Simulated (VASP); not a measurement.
Here is a VASP 6.6.1 calculation.

The input INCAR:

```
SYSTEM = NbRu
  PREC = Accurate
  ENCUT = 600
  EDIFF = 1E-7
  ISMEAR = 0
  SIGMA = 0.1
  LREAL = .False.
  LASPH = .True.
  NELM = 100
  ALGO = Normal
  ISIF = 3
  LWAVE = .False.
  LCHARG = .False.
  GGA = CA
  IBRION = 2
  NSW = 100
  EDIFFG = -0.05
```

File KPOINTS:

```
Automatic mesh
0
Gamma
  6 6 6
  0 0 0
```

POSCAR

```
NbRu
1.0
    3.1840000000      0.0000000000      0.0000000000
    0.0000000000      3.1840000000      0.0000000000
    0.0000000000      0.0000000000      3.1840000000
Nb Ru
1 1
Direct
    0.0000000000      0.0000000000      0.0000000000
    0.5000000000      0.5000000000      0.5000000000
```

Potentials or basis: VASP PAW LDA potentials, release 64 (Nb_sv, Ru_pv).

Launch:

```console
$ cat potpaw_LDA.64/Nb_sv/POTCAR potpaw_LDA.64/Ru_pv/POTCAR > POTCAR
$ mpirun -np 1 vasp_std > vasp.out
```

**Question.** What does it give for the band gap on the k mesh?

**Answer.** Zero (an odd number of electrons rules out a gap without spin polarisation).

**Question.** Estimate the space group after relaxing (to 0.1 Å).

**Answer.** Pm-3m (No. 221).

**Question.** Predict the relaxed cell.

**Answer.** a = 3.124 Å, b = 3.124 Å, c = 3.124 Å, α = 90.00°, β = 90.00°, γ = 90.00°.

Step by step:
| step | energy change (eV) | largest force (eV/Å) | pressure (GPa) | volume (Å³) |
| --- | --- | --- | --- | --- |
| 1 | 0.0000 | 0.0000 | -13.66 | 32.28 |
| 2 | 0.5448 | 0.0000 | 53.35 | 26.27 |
| 3 | -0.0801 | 0.0000 | -1.01 | 30.60 |
| 4 | -0.0804 | 0.0000 | -0.15 | 30.50 |

LDA usually gives volumes a few per cent too small. Zero-point motion and thermal expansion aren't in these numbers.

The LDA cell relaxation behind this (2 atoms in its input) took 31 s of wall time on one MPI rank of Intel Xeon 6975P-C (Granite Rapids). The host was shared with other jobs.
